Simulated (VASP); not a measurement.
# BP (Fm-3m) in VASP: further runs, part 2 of 2

VASP 6.6.1. Earlier steps stand in the parts before.

## Step 3: Single point, PBE-based screened hybrid with 15 % exact exchange

The input, POSCAR:

```
BP
1.0
    0.0000000000      2.1554244706      2.1554244706
    2.1554244706      0.0000000000      2.1554244706
    2.1554244706      2.1554244706      0.0000000000
B P
1 1
Direct
    0.0000000000      0.0000000000      0.0000000000
    0.5000000000      0.5000000000      0.5000000000
```

The input, INCAR.step1:

```
ALGO = All
EDIFF = 1E-5
ENCUT = 520
GGA = PE
GGA_COMPAT = False
ISEARCH = 1
ISIF = 2
ISMEAR = -1
KPAR = 4
LASPH = True
LREAL = False
LWAVE = True
NBANDS = 11
NELM = 300
PREC = Accurate
SIGMA = 0.02
```

The input, INCAR.step2:

```
AEXX = 0.15
ALGO = All
EDIFF = 1E-6
ENCUT = 520
GGA = PE
GGA_COMPAT = False
HFSCREEN = 0.1
ISEARCH = 1
ISIF = 2
ISMEAR = -1
ISTART = 1
KPAR = 4
LASPH = True
LCHARG = True
LHFCALC = True
LREAL = False
LVHAR = True
LWAVE = False
NBANDS = 11
NELM = 300
PREC = Accurate
PRECFOCK = Normal
SIGMA = 0.02
```

The input, KPOINTS:

```
k-points
0
Gamma
  4 4 4
```

Potentials or basis: VASP PAW PBE potentials, release 64 (B, P).

Launch:

```
$ cat potpaw_PBE.64/B/POTCAR potpaw_PBE.64/P/POTCAR > POTCAR
$ cp INCAR.step1 INCAR
$ mpirun -np 4 vasp_std > vasp.out
$ cp INCAR.step2 INCAR
$ mpirun -np 4 vasp_std > vasp.out
```

OUTCAR:

```text
AEXX = 0.15
   EDIFF = 1E-6
   ENCUT = 520
   GGA = PE
   HFSCREEN = 0.1
   ISIF = 2
   ISMEAR = -1
   ISTART = 1
   LASPH = True
   LHFCALC = True
   LREAL = False
   NELM = 300
   PREC = Accurate
   PRECFOCK = Normal

 ion  position               nearest neighbor table
   1  0.000  0.000  0.000-   2 2.16   2 2.16   2 2.16   2 2.16   2 2.16   2 2.16
   2  0.500  0.500  0.500-   1 2.16   1 2.16   1 2.16   1 2.16   1 2.16   1 2.16

  LATTYP: Found a face centered cubic cell.
 ALAT       =     4.3108489412

  Lattice vectors:

 A1 = (   0.0000000000,   2.1554244706,   2.1554244706)
 A2 = (   2.1554244706,   0.0000000000,   2.1554244706)
 A3 = (   2.1554244706,   2.1554244706,   0.0000000000)

Analysis of symmetry for initial positions (statically):
=====================================================================
 Subroutine PRICEL returns:
 Original cell was already a primitive cell.

 Routine SETGRP: Setting up the symmetry group for a
 face centered cubic supercell.

 Subroutine GETGRP returns: Found 48 space group operations
 (whereof 48 operations were pure point group operations)
[... 164 lines left out ...]
  band No.  band energies     occupation
      1      -8.5969      2.00000
      2       9.4947      1.99970
      3       9.4974      1.99937
      4       9.8224      0.00034
      5      17.0768      0.00000
      6      18.1978      0.00000
      7      18.2050      0.00000
      8      18.2070      0.00000
      9      19.2305      0.00000
     10      19.2318      0.00000
     11      19.2338      0.00000
[... 85 lines left out ...]
 k-point     8 :      -0.2500    0.5000    0.2500
  band No.  band energies     occupation
      1      -1.0153      2.00000
      2       1.5148      2.00000
      3       1.6744      2.00000
      4       1.6790      2.00000
      5      13.8708      0.00000
      6      14.9787      0.00000
      7      19.7392      0.00000
      8      19.7442      0.00000
      9      24.0522      0.00000
     10      24.0560      0.00000
     11      30.3933      0.00000

------------------------ aborting loop because EDIFF is reached ----------------------------------------

  FORCE on cell =-STRESS in cart. coord.  units (eV):
  Direction    XX          YY          ZZ          XY          YZ          ZX
  --------------------------------------------------------------------------------------
  -------------------------------------------------------------------------------------
  Total       -0.3102214     -0.3102214     -0.3102214     -0.0000000     -0.0000000     -0.0000000
  in kB      -24.8172677    -24.8172677    -24.8172677     -0.0000000     -0.0000000     -0.0000000
  external PRESSURE =     -24.8172677 kB  Pullay stress =       0.0000000 kB

 VOLUME and BASIS-vectors are now :
 -----------------------------------------------------------------------------
  energy-cutoff  :      520.00
  volume of cell :       20.03
      direct lattice vectors                 reciprocal lattice vectors
     0.000000000  2.155424471  2.155424471    -0.231972870  0.231972870  0.231972870
     2.155424471  0.000000000  2.155424471     0.231972870 -0.231972870  0.231972870
     2.155424471  2.155424471  0.000000000     0.231972870  0.231972870 -0.231972870

 POSITION                                       TOTAL-FORCE (eV/Angst)
 -----------------------------------------------------------------------------------
      0.00000      0.00000      0.00000         0.000000      0.000000     -0.000000
      2.15542      2.15542      2.15542        -0.000000     -0.000000      0.000000
 -----------------------------------------------------------------------------------
    total drift:                                0.000001      0.000002      0.000002

  FREE ENERGIE OF THE ION-ELECTRON SYSTEM (eV)
  ---------------------------------------------------
  free  energy   TOTEN  =       -11.5418077403 eV

  energy  without entropy=      -11.5417986203  energy(sigma->0) =      -11.54180318
```

OSZICAR.step1:

```text
N       E                     dE             d eps       ncg     rms           ort
DAV:   1     0.127110860416E+02    0.12711E+02   -0.48351E+03    88   0.756E+02
DAV:   2    -0.992348946032E+01   -0.22635E+02   -0.21347E+02    88   0.106E+02
DAV:   3    -0.105407182849E+02   -0.61723E+00   -0.59254E+00    88   0.150E+01
DAV:   4    -0.105424168590E+02   -0.16986E-02   -0.16977E-02    88   0.994E-01
DAV:   5    -0.105424223883E+02   -0.55293E-05   -0.55296E-05    88   0.522E-02
SDA:   6    -0.100252494567E+02    0.51717E+00   -0.55296E-05    88   0.810E+00   0.000E+00
CGA:   7    -0.103156820690E+02   -0.29043E+00   -0.28113E+00    88   0.161E-01   0.573E-01
CGA:   8    -0.103244474651E+02   -0.87654E-02   -0.87589E-02    88   0.129E-02   0.105E-04
CGA:   9    -0.103250205379E+02   -0.57307E-03   -0.57052E-03    88   0.852E-04   0.129E-04
CGA:  10    -0.103250653178E+02   -0.44780E-04   -0.44974E-04    88   0.884E-05  -0.748E-06
CGA:  11    -0.103250703097E+02   -0.49919E-05   -0.48517E-05    88   0.129E-05   0.530E-06
   1 F= -.10325070E+02 E0= -.10317927E+02  d E =-.142869E-01
```

Wall time 9.9 min (4 MPI ranks of Intel Xeon Platinum 8488C (Sapphire Rapids), shared host); peak memory 0.21 GiB.

Results:

* Free energy: -11.5418 eV
* Pressure: -2.5 GPa
* Band gap on the k mesh: zero (bands 4 and 5 overlap by 3.91 eV)

Caveat: the k points lie up to 0.63 Å⁻¹ apart, too coarse for converged energies and pressures of a metal; the structure was generated, so it needn't be the stable form of BP; the PAW data sets were made with another functional, which shifts forces and pressure a little.
